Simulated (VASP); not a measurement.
# Al4Cu (P6/mmm) in VASP: further runs

Al4Cu is run at these levels: PBE; tasks: single point, relaxation of cell and atoms.

All numbers are computed with VASP 6.6.1; they aren't measurements. Logs are shortened: lines on timing, memory, paths and dates and some standing lists are left out, and cuts for length are marked.

### 1 The cell of the first run

The structure is hexagonal, space group P6/mmm (No. 191). Conventional cell: a = 5.364 Å, b = 5.364 Å, c = 4.633 Å, α = 90.00°, β = 90.00°, γ = 120.00°. Al (site symmetry 6/mmm) has 2 Cu at 2.32 Å and 6 Al at 2.68 Å within 3.1 Å. Within 3.6 Å of Al (site symmetry mmm) lie 6 Al at 2.68 Å and 4 Cu at 3.54 Å. Within 3.1 Å of Cu (site symmetry 6/mmm) lie 2 Al at 2.32 Å.

The cell was generated, and may not be a known phase.

### 2 Single point, PBE

Input file INCAR:

```
ALGO = Normal
EDIFF = 1E-6
ENCUT = 520
GGA = PE
ISIF = 2
ISMEAR = 0
LASPH = True
LCHARG = False
LREAL = False
LWAVE = False
NBANDS = 20
NELM = 80
PREC = Accurate
SIGMA = 0.1
```

Input file KPOINTS:

```
k-points
0
Gamma
  6 6 4
```

Input file POSCAR:

```
Al4Cu
1.0
    5.3642977949     -0.0000000034      0.0000000000
   -2.6821488945      4.6456181656      0.0000000000
    0.0000000000      0.0000000000      4.6334833186
Al Cu
4 1
Direct
    0.6666666667      0.3333333333      0.5000000000
    0.1666683048      0.8333316952      0.5000000000
    0.1666683048      0.3333366096      0.5000000000
    0.6666633904      0.8333316952      0.5000000000
    0.6666666667      0.3333333333      0.0000000000
```

Potentials or basis: VASP PAW PBE potentials, release 64 (Al, Cu).

On the command line:

```sh
cat potpaw_PBE.64/Al/POTCAR potpaw_PBE.64/Cu/POTCAR > POTCAR
mpirun -np 1 vasp_std > vasp.out
```

OUTCAR:

```text
EDIFF = 1E-6
   ENCUT = 520
   GGA = PE
   ISIF = 2
   ISMEAR = 0
   LASPH = True
   LREAL = False
   NELM = 80
   PREC = Accurate

 ion  position               nearest neighbor table
   1  0.667  0.333  0.500-   5 2.32   5 2.32   3 2.68   4 2.68   2 2.68   2 2.68   3 2.68   4 2.68

   2  0.167  0.833  0.500-   4 2.68   3 2.68   1 2.68   1 2.68   4 2.68   3 2.68
   3  0.167  0.333  0.500-   2 2.68   4 2.68   1 2.68   1 2.68   2 2.68   4 2.68
   4  0.667  0.833  0.500-   2 2.68   3 2.68   1 2.68   1 2.68   2 2.68   3 2.68
   5  0.667  0.333  0.000-   1 2.32   1 2.32

  LATTYP: Found a hexagonal cell.
 ALAT       =     5.3642977949
 C/A-ratio  =     0.8637632540

  Lattice vectors:

 A1 = (   5.3642977949,  -0.0000000034,   0.0000000000)
 A2 = (  -2.6821488945,   4.6456181656,   0.0000000000)
 A3 = (   0.0000000000,   0.0000000000,   4.6334833186)

Analysis of symmetry for initial positions (statically):
=====================================================================
 Subroutine PRICEL returns:
 Original cell was already a primitive cell.

 Routine SETGRP: Setting up the symmetry group for a
 hexagonal supercell.

 Subroutine GETGRP returns: Found 24 space group operations
 (whereof 12 operations were pure point group operations)
 out of a pool of 24 trial point group operations.

The static configuration has the point symmetry D_3h.
 The point group associated with its full space group is D_6h.

Analysis of symmetry for dynamics (positions and initial velocities):
=====================================================================
 Subroutine PRICEL returns:
 Original cell was already a primitive cell.

 Routine SETGRP: Setting up the symmetry group for a
 hexagonal supercell.

 Subroutine GETGRP returns: Found 24 space group operations
 (whereof 12 operations were pure point group operations)
 out of a pool of 24 trial point group operations.

The dynamic configuration has the point symmetry D_3h.
 The point group associated with its full space group is D_6h.

 Subroutine INISYM returns: Found 24 space group operations
 (whereof 12 operations are pure point group operations),
 and found     1 'primitive' translations

----------------------------------------------------------------------------------------

                                     Primitive cell

  volume of cell :     115.4686

  direct lattice vectors                    reciprocal lattice vectors
     5.364297795 -0.000000003  0.000000000     0.186417689  0.107628303  0.000000000
    -2.682148895  4.645618166  0.000000000     0.000000000  0.215256606  0.000000000
     0.000000000  0.000000000  4.633483319     0.000000000  0.000000000  0.215820352

  length of vectors
     5.364297795  5.364297795  4.633483319     0.215256606  0.215256606  0.215820352

  position of ions in fractional coordinates (direct lattice)
     0.666666667  0.333333333  0.500000000
     0.166668305  0.833331695  0.500000000
     0.166668305  0.333336610  0.500000000
     0.666663390  0.833331695  0.500000000
     0.666666667  0.333333333  0.000000000

  ion indices of the primitive-cell ions
   primitive index   ion index
                 1           1
                 2           2
                 3           3
                 4           4
                 5           5

----------------------------------------------------------------------------------------

 KPOINTS: k-points

Automatic generation of k-mesh.
 Grid dimensions read from file:
 generate k-points for:    6    6    4

 Generating k-lattice:

  Cartesian coordinates                     Fractional coordinates (reciprocal lattice)
     0.031069615  0.017938051  0.000000000     0.166666667 -0.000000000  0.000000000
     0.000000000  0.035876101  0.000000000     0.000000000  0.166666667  0.000000000
     0.000000000  0.000000000  0.053955088     0.000000000  0.000000000  0.250000000

  Length of vectors
     0.035876101  0.035876101  0.053955088

  Shift w.r.t. Gamma in fractional coordinates (k-lattice)
     0.000000000  0.000000000  0.000000000

 Subroutine IBZKPT returns following result:
 ===========================================

 Found     21 irreducible k-points:

 Following reciprocal coordinates:
            Coordinates               Weight
  0.000000  0.000000  0.000000      1.000000
  0.166667 -0.000000  0.000000      6.000000
  0.333333 -0.000000  0.000000      6.000000
  0.500000 -0.000000  0.000000      3.000000
  0.166667  0.166667  0.000000      6.000000
  0.333333  0.166667  0.000000     12.000000
[... 13 lines left out ...]
  0.333333  0.166667  0.500000     12.000000
  0.333333  0.333333  0.500000      2.000000
   k-points           NKPTS =     21   k-points in BZ     NKDIM =     21   number of bands    NBANDS=     20
   number of dos      NEDOS =    301   number of ions     NIONS =      5
   total plane-waves  NPLWV =  57600
   dimension x,y,z NGX =    40 NGY =   40 NGZ =   36
   dimension x,y,z NGXF=    80 NGYF=   80 NGZF=   72
   ions per type =               4   1
   NGX,Y,Z   is equivalent  to a cutoff of  12.40, 12.40, 12.92 a.u.
   NGXF,Y,Z  is equivalent  to a cutoff of  24.79, 24.79, 25.83 a.u.
 SYSTEM =  unknown system
   PREC   = accura    normal or accurate (medium, high low for compatibility)
   ISTART =      0    job   : 0-new  1-cont  2-samecut
   ICHARG =      2    charge: 1-file 2-atom 10-const
   ISPIN  =      1    spin polarized calculation?
   LNONCOLLINEAR =      F non collinear calculations
   LSORBIT =      F    spin-orbit coupling
   LASPH  =      T    aspherical Exc in radial PAW
   ENCUT  =  520.0 eV  38.22 Ry    6.18 a.u.   9.97  9.97  8.62*2*pi/ulx,y,z
   NELM   =     80;   NELMIN=  2; NELMDL= -5     # of ELM steps
   EDIFF  = 0.1E-05   stopping-criterion for ELM
   LREAL  =      F    real-space projection
   EDIFFG = 0.1E-04   stopping-criterion for IOM
   NSW    =      0    number of steps for IOM
   IBRION =     -1    ionic relax: 0-MD 1-quasi-New 2-CG
   NFREE  =      0    steps in history (QN), initial steepest desc. (CG)
   ISIF   =      2    stress and relaxation
   ISYM   =      2    0-nonsym 1-usesym 2-fastsym
   POTIM  = 0.5000    time-step for ionic-motion
   TEBEG  =    0.0;   TEEND  =   0.0 temperature during run
   PSTRESS=    0.0 pullay stress
   NELECT =      23.0000    total number of electrons
[... 23 lines left out ...]
 maximum number of plane-waves:      3156
 NGX is ok and might be reduce to    40

 number of electron      22.9999989 magnetization

 Free energy of the ion-electron system (eV)
  ---------------------------------------------------
  ext. energy  EPLUGINS =         0.00000000
  ---------------------------------------------------
  free energy    TOTEN  =       -15.83493906 eV

  energy without entropy =      -15.82172634  energy(sigma->0) =      -15.82833270

 E-fermi :   4.0321     XC(G=0):  -8.7120

 val. band max:        3.9561461925   @ k =   0.3333  -0.0000   0.0000
 cond. band min:       4.0694079097   @ k =   0.3333   0.1667   0.2500
 fundamental gap:      0.1132617172
 Fermi energy:         4.0320828734

 k-point     1 :       0.0000    0.0000    0.0000
  band No.  band energies     occupation
      1      -5.3131      2.00000
      2       0.1140      2.00000
      3       0.8963      2.00000
      4       0.8963      2.00000
      5       1.1298      2.00000
      6       1.3002      2.00000
[... 12 lines left out ...]
     19       9.8930      0.00000
     20       9.8930      0.00000

 k-point     2 :       0.1667   -0.0000    0.0000
  band No.  band energies     occupation
      1      -5.1274      2.00000
      2      -0.8564      2.00000
      3       0.1595      2.00000
      4       0.4241      2.00000
      5       1.2062      2.00000
      6       1.2703      2.00000
[... 12 lines left out ...]
     19      10.0311      0.00000
     20      10.5434      0.00000

 k-point     3 :       0.3333   -0.0000    0.0000
  band No.  band energies     occupation
      1      -4.5786      2.00000
      2      -2.3418      2.00000
      3      -0.3618      2.00000
      4      -0.0409      2.00000
      5       1.2274      2.00000
      6       1.2892      2.00000
[... 12 lines left out ...]
     19       8.6989      0.00000
     20       8.8943      0.00000

 k-point     4 :       0.5000   -0.0000    0.0000
  band No.  band energies     occupation
      1      -3.8713      2.00000
      2      -3.3853      2.00000
      3      -0.5319      2.00000
      4      -0.2054      2.00000
      5       1.2113      2.00000
      6       1.2856      2.00000
[... 12 lines left out ...]
     19       7.8467      0.00000
     20       9.4444      0.00000

 k-point     5 :       0.1667    0.1667    0.0000
  band No.  band energies     occupation
      1      -4.7595      2.00000
      2      -1.6615      2.00000
      3      -1.1985      2.00000
      4       0.9836      2.00000
      5       1.2406      2.00000
      6       1.2868      2.00000
[... 12 lines left out ...]
     19       9.0102      0.00000
     20       9.1685      0.00000

 k-point     6 :       0.3333    0.1667    0.0000
  band No.  band energies     occupation
      1      -4.0547      2.00000
      2      -2.8617      2.00000
      3      -1.7330      2.00000
      4       0.9442      2.00000
      5       1.2226      2.00000
      6       1.2735      2.00000
[... 12 lines left out ...]
     19       8.5650      0.00000
     20       9.0897      0.00000

 k-point     7 :       0.3333    0.3333    0.0000
  band No.  band energies     occupation
      1      -3.5072      2.00000
      2      -2.8312      2.00000
      3      -2.8309      2.00000
      4       1.1354      2.00000
      5       1.2430      2.00000
      6       1.2431      2.00000
[... 12 lines left out ...]
     19       9.4108      0.00000
     20       9.4657      0.00000
[... 208 lines left out ...]
 k-point    17 :       0.3333   -0.0000    0.5000
  band No.  band energies     occupation
      1      -4.1278      2.00000
      2      -1.9525      2.00000
      3      -0.1695      2.00000
      4      -0.1149      2.00000
      5       0.2229      2.00000
      6       1.2300      2.00000
[... 12 lines left out ...]
     19       9.5500      0.00000
     20       9.6811      0.00000

 k-point    18 :       0.5000   -0.0000    0.5000
  band No.  band energies     occupation
      1      -3.2794      2.00000
      2      -3.1355      2.00000
      3      -0.2436      2.00000
      4       0.0167      2.00000
      5       0.0640      2.00000
      6       1.4420      2.00000
[... 12 lines left out ...]
     19       9.7339      0.00000
     20      10.9290      0.00000

 k-point    19 :       0.1667    0.1667    0.5000
  band No.  band energies     occupation
      1      -4.3127      2.00000
      2      -1.1808      2.00000
      3      -0.9912      2.00000
      4      -0.2557      2.00000
      5       0.9529      2.00000
      6       1.1738      2.00000
[... 12 lines left out ...]
     19      10.1088      0.00000
     20      11.0442      0.00000

 k-point    20 :       0.3333    0.1667    0.5000
  band No.  band energies     occupation
      1      -3.5782      2.00000
      2      -2.4828      2.00000
      3      -1.4165      2.00000
      4       0.0065      2.00000
      5       1.0325      2.00000
      6       1.4243      2.00000
[... 12 lines left out ...]
     19       9.5075      0.00000
     20      10.9691      0.00000

 k-point    21 :       0.3333    0.3333    0.5000
  band No.  band energies     occupation
      1      -2.8100      2.00000
      2      -2.5868      2.00000
      3      -2.5865      2.00000
      4       0.0926      2.00000
      5       1.3367      2.00000
      6       1.3367      2.00000
[... 12 lines left out ...]
     19       9.6443      0.00000
     20       9.6446      0.00000

------------------------ aborting loop because EDIFF is reached ----------------------------------------

  FORCE on cell =-STRESS in cart. coord.  units (eV):
  Direction    XX          YY          ZZ          XY          YZ          ZX
  --------------------------------------------------------------------------------------
  -------------------------------------------------------------------------------------
  Total        0.0561527      0.0561527      0.1260040      0.0000000      0.0000000     -0.0000000
  in kB        0.7791428      0.7791428      1.7483596      0.0000000      0.0000000     -0.0000000
  external PRESSURE =       1.1022151 kB  Pullay stress =       0.0000000 kB

 VOLUME and BASIS-vectors are now :
 -----------------------------------------------------------------------------
  energy-cutoff  :      520.00
  volume of cell :      115.47
      direct lattice vectors                 reciprocal lattice vectors
     5.364297795 -0.000000003  0.000000000     0.186417689  0.107628303  0.000000000
    -2.682148895  4.645618166  0.000000000     0.000000000  0.215256606  0.000000000
     0.000000000  0.000000000  4.633483319     0.000000000  0.000000000  0.215820352

 POSITION                                       TOTAL-FORCE (eV/Angst)
 -----------------------------------------------------------------------------------
      2.68215      1.54854      2.31674         0.000000      0.000000      0.000000
     -1.34106      3.87134      2.31674        -0.000000     -0.000000      0.000000
      0.00000      1.54855      2.31674         0.000000      0.000000      0.000000
      1.34106      3.87134      2.31674        -0.000000      0.000000     -0.000000
      2.68215      1.54854      0.00000         0.000000      0.000000      0.000000
 -----------------------------------------------------------------------------------
    total drift:                                0.000003     -0.000002     -0.000000

  FREE ENERGIE OF THE ION-ELECTRON SYSTEM (eV)
  ---------------------------------------------------
  free  energy   TOTEN  =       -15.8349390641 eV

  energy  without entropy=      -15.8217263411  energy(sigma->0) =      -15.82833270
```

Wall time 36 s (1 thread of Intel Xeon 6975P-C (Granite Rapids), shared host); peak memory 0.24 GiB.

Results:

* Free energy: -15.8349 eV
* Pressure: 0.1 GPa
* Band gap on the k mesh: zero (an odd number of electrons rules out a gap without spin polarisation)

Levels at points of the mesh, in eV from the Fermi level:
| k point | band 8 | band 9 | band 10 | band 11 | band 12 | band 13 | band 14 | band 15 |
| --- | --- | --- | --- | --- | --- | --- | --- | --- |
| (0.00, 0.00, 0.00) | -2.63 | -2.63 | -1.78 | -1.73 | -1.46 | -1.46 | 0.93 | 3.41 |
| (0.50, 0.00, 0.00) | -2.31 | -2.20 | -0.67 | 0.74 | 0.94 | 1.54 | 1.84 | 3.00 |
| (0.00, 0.00, 0.50) | -2.33 | -2.03 | -1.62 | -1.62 | -1.52 | -1.52 | 1.71 | 2.28 |
| (0.50, 0.00, 0.50) | -2.28 | -2.26 | -2.11 | -1.91 | 0.90 | 1.35 | 1.91 | 2.10 |

### 3 Single point, PBE

This run uses another cell than the first one, of 23.36 Å³/atom.

Input file INCAR:

```
PREC = Accurate
ENCUT = 520
EDIFF = 1E-6
ISMEAR = 0
SIGMA = 0.1
LREAL = False
LASPH = True
NELM = 80
ALGO = Fast
ISIF = 2
LWAVE = False
LCHARG = True
GGA = PE
LELF = True
LVHAR = True
NBANDS = 20
```

Input file KPOINTS:

```
Automatic mesh
0
Gamma
  12 12 8
```

Input file POSCAR:

```
Al4Cu
1.0
    5.3993003419      0.0000000000      0.0000000000
   -2.6996501710      4.6759312587      0.0000000000
    0.0000000000      0.0000000000      4.6265952392
Al Cu
4 1
Direct
    0.0000000000      0.0000000000      0.5000000000
    0.5000000000      0.5000000000      0.5000000000
    0.5000000000      0.0000000000      0.5000000000
    0.0000000000      0.5000000000      0.5000000000
    0.0000000000      0.0000000000      0.0000000000
```

Potentials or basis: VASP PAW PBE potentials, release 64 (Al, Cu).

On the command line:

```sh
cat potpaw_PBE.64/Al/POTCAR potpaw_PBE.64/Cu/POTCAR > POTCAR
mpirun -np 1 vasp_std > vasp.out
```

Run time: 2.3 min. Hardware: 1 thread of Intel Xeon 6975P-C (Granite Rapids), shared host; peak memory 0.37 GiB.

It converged, with:

```yaml
Free_energy: -15.8961 eV
Pressure: 0.2 GPa
Band_gap_on_the_k_mesh: zero (an odd number of electrons rules out a gap without spin polarisation)
```

Stress tensor (GPa, compression positive):
```
0.11 0.00 0.00
0.00 0.11 0.00
0.00 0.00 0.22
```

Levels at points of the mesh, in eV from the Fermi level:
| k point | band 8 | band 9 | band 10 | band 11 | band 12 | band 13 | band 14 | band 15 |
| --- | --- | --- | --- | --- | --- | --- | --- | --- |
| (0.00, 0.00, 0.00) | -2.65 | -2.65 | -1.75 | -1.72 | -1.48 | -1.48 | 0.97 | 3.37 |
| (0.50, 0.00, 0.00) | -2.33 | -2.22 | -0.62 | 0.76 | 0.95 | 1.53 | 1.85 | 2.98 |
| (0.00, 0.00, 0.50) | -2.35 | -2.05 | -1.60 | -1.60 | -1.53 | -1.53 | 1.63 | 2.24 |
| (0.50, 0.00, 0.50) | -2.30 | -2.28 | -2.12 | -1.91 | 0.86 | 1.30 | 1.92 | 2.11 |

### 4 Relaxation of cell and atoms, PBE

Input file INCAR:

```
SYSTEM = Al4Cu
PREC = Accurate ; ENCUT = 600
EDIFF = 1E-7 ; ISMEAR = 0
SIGMA = 0.1 ; LREAL = .False.
LASPH = .True. ; NELM = 100
ALGO = Fast ; ISIF = 3
LWAVE = .False. ; LCHARG = .False.
GGA = PE ; IBRION = 2
NSW = 100 ; EDIFFG = -0.01
```

Input file KPOINTS:

```
regular mesh
0
Gamma
  12 12 8
  0 0 0
```

Edit POSCAR of step 3 so:

```diff
@@ -2,5 +2,5 @@
 1.0
-    5.3993003419      0.0000000000      0.0000000000
-   -2.6996501710      4.6759312587      0.0000000000
-    0.0000000000      0.0000000000      4.6265952392
+    5.3642977949      0.0000000000      0.0000000000
+   -2.6821488975      4.6456181639      0.0000000000
+    0.0000000000      0.0000000000      4.6334833186
 Al Cu
```

On the command line:

```sh
cat potpaw_PBE.64/Al/POTCAR potpaw_PBE.64/Cu/POTCAR > POTCAR
mpirun -np 1 vasp_std > vasp.out
```

It took 7.8 min on 1 thread of Intel Xeon 6975P-C (Granite Rapids), shared host; peak memory 0.45 GiB.

Results (log left out):

| Quantity | Value |
| --- | --- |
| Free energy | -15.8963 eV |
| Relaxed volume | 23.38 Å³/atom |
| Relaxed cell | a = 5.400 Å, b = 5.400 Å, c = 4.630 Å, α = 90.00°, β = 90.00°, γ = 120.00° |
| Space group after relaxing (to 0.1 Å) | P6/mmm (No. 191) |
| Energy gained by relaxing | 1.0 meV/atom |
| Ionic steps | 3 |
| Pressure after relaxing | 0.0 GPa |
| Band gap on the k mesh | zero (an odd number of electrons rules out a gap without spin polarisation) |

Step by step:
```tsv
step	energy change (eV)	largest force (eV/Å)	pressure (GPa)	volume (Å³)
1	0.0000	0.0000	0.67	115.47
2	-0.0049	0.0000	-0.05	117.10
3	-0.0050	0.0000	0.00	116.91
```

Final structure:
```
Al Cu
1.0
     5.39967    0.00000    0.00000
    -2.69984    4.67626    0.00000
     0.00000    0.00000    4.63022
Al Cu
4 1
Direct
  0.00000 0.00000 0.50000
  0.50000 0.50000 0.50000
  0.50000 0.00000 0.50000
  0.00000 0.50000 0.50000
  0.00000 0.00000 0.00000
```

Levels at points of the mesh, in eV from the Fermi level:
| k point | band 7 | band 8 | band 9 | band 10 | band 11 | band 12 | band 13 | band 14 | band 15 |
| --- | --- | --- | --- | --- | --- | --- | --- | --- | --- |
| (0.00, 0.00, 0.00) | -2.74 | -2.64 | -2.64 | -1.75 | -1.72 | -1.48 | -1.48 | 0.96 | 3.36 |
| (0.50, 0.00, 0.00) | -2.68 | -2.33 | -2.21 | -0.63 | 0.76 | 0.94 | 1.53 | 1.85 | 2.98 |
| (0.00, 0.00, 0.50) | -2.34 | -2.34 | -2.05 | -1.60 | -1.60 | -1.54 | -1.54 | 1.63 | 2.24 |
| (0.50, 0.00, 0.50) | -2.58 | -2.29 | -2.28 | -2.11 | -1.91 | 0.87 | 1.30 | 1.92 | 2.11 |

### 5 The runs side by side

| task | cell | k mesh | cutoff (eV) | gap on the mesh (eV) | pressure (GPa) |
| --- | --- | --- | --- | --- | --- |
| single point | a = 5.364, b = 5.364, c = 4.633 Å, angles 90.0, 90.0, 120.0°, 5 atoms | 6 × 6 × 4 | 520 | none | 0.1 |
| single point | a = 5.399, b = 5.399, c = 4.627 Å, angles 90.0, 90.0, 120.0°, 5 atoms | 12 × 12 × 8 | 520 | none | 0.2 |
| relaxation of cell and atoms | relaxed from a = 5.364, b = 5.364, c = 4.633 Å, angles 90.0, 90.0, 120.0°, 5 atoms | 12 × 12 × 8 | 600 | none | 0.0 |

Alike in all rows: level PBE; potentials or basis VASP PAW PBE potentials, release 64 (Al, Cu); no spin polarisation; smearing gaussian 0.1 eV.

Total energies depend on the potentials used, so only differences within one code and one set of settings carry meaning.

The gap in the log of VASP goes by the Fermi energy; the results here count the filled bands.